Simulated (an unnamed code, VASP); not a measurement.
## One calculation of K3I2Br, two programs

INCAR

```
  PREC = Accurate
  ENCUT = 520
  EDIFF = 1E-6
  ISMEAR = 0
  SIGMA = 0.05
  LREAL = F
  LASPH = T
  NELM = 80
  ALGO = Normal
  ISIF = 2
  LWAVE = F
  LCHARG = F
  GGA = CA
  IBRION = 2
  NSW = 50
  EDIFFG = -0.01
```

Contents of KPOINTS:

```
regular mesh
0
Gamma
  6 6 2
```

Contents of POSCAR:

```
K3I2Br
1.0
    4.4755000000      0.0000000000      0.0000000000
   -2.2377500000      3.8758966946      0.0000000000
    0.0000000000      0.0000000000     11.5680398841
K I Br
3 2 1
Direct
    0.0000000000      0.0000000000      0.5000000000
    0.3333333333      0.6666666667      0.1500969033
    0.6666666667      0.3333333333      0.8499030967
    0.3333333333      0.6666666667      0.6750221222
    0.6666666667      0.3333333333      0.3249778778
    0.0000000000      0.0000000000      0.0000000000
```

Input for the unnamed code:

```yaml
crystal:
  lattice:
    - [4.4755, 0.0, 0.0]
    - [-2.23775, 3.8758966946, 0.0]
    - [0.0, 0.0, 11.5680398841]
  atoms:
    - { symbol: K, position: [0.0, 0.0, 0.5] }
    - { symbol: K, position: [0.3333333333, 0.6666666667, 0.1500969033] }
    - { symbol: K, position: [0.6666666667, 0.3333333333, 0.8499030967] }
    - { symbol: I, position: [0.3333333333, 0.6666666667, 0.6750221222] }
    - { symbol: I, position: [0.6666666667, 0.3333333333, 0.3249778778] }
    - { symbol: Br, position: [0.0, 0.0, 0.0] }
basis:
  ecutwfc: 420
kpoints:
  mp_grid: { grid: [6, 6, 2] }
hamiltonian:
  xc: lda
scf:
  occupations: { method: gaussian, width: 0.05 }
output:
  forces: true
  stress: true
  eigenvalues: true
relax:
  adjacent_minimum: "off"
  f_tol: 0.01
  max_steps: 30
```

Alike in both runs: task relaxation of the atoms; functional LDA; k mesh 6 × 6 × 2; occupations gaussian, width 0.05 eV; no spin polarisation.

```csv
,VASP,unnamed code
version,VASP 6.6.1,unnamed code
potentials or method,"VASP PAW LDA potentials, release 64 (K_sv, I, Br)","scalar-relativistic, plane waves, PAW"
plane-wave cutoff (eV),520,420
valence electrons in the cell,48,68
```

```csv
,VASP,unnamed code,unnamed code less VASP
"gap on the k mesh at the Fermi level, each at its own relaxed structure (eV)",3.90,3.90,-0.008
```

LDA's correlation is that of Perdew and Zunger in VASP and of Perdew and Wang (1992) in the unnamed code. VASP's potentials hold 48 valence electrons a cell and the unnamed code's 68, so a difference there can come from the potentials and not from the codes. The unnamed code's warnings: stress scf threshold loose.

Neither program's run includes spin-orbit coupling. Noted on VASP's run: the relaxation stopped at its first step, so nothing moved.

Run times:

|  | unnamed code | VASP |
| --- | --- | --- |
| wall time | 13 s | not given |
| run on | 1 thread | 1 core |
| processor | Intel Xeon at 2.7 GHz | Intel Xeon 8259CL |
| launch command | `dft run input.yaml --threads 1 --pin off --max-ram 2048MiB --backend cpu --events-out ev --progress --plain --runs-dir out` | `mpirun -np 1 vasp_std > vasp.out` |

Each run was timed once on a host shared with other jobs, which can slow it. The unnamed code's time covers its whole relaxation, of 2 steps. The unnamed code was a development build. These times show the scale of the cost.
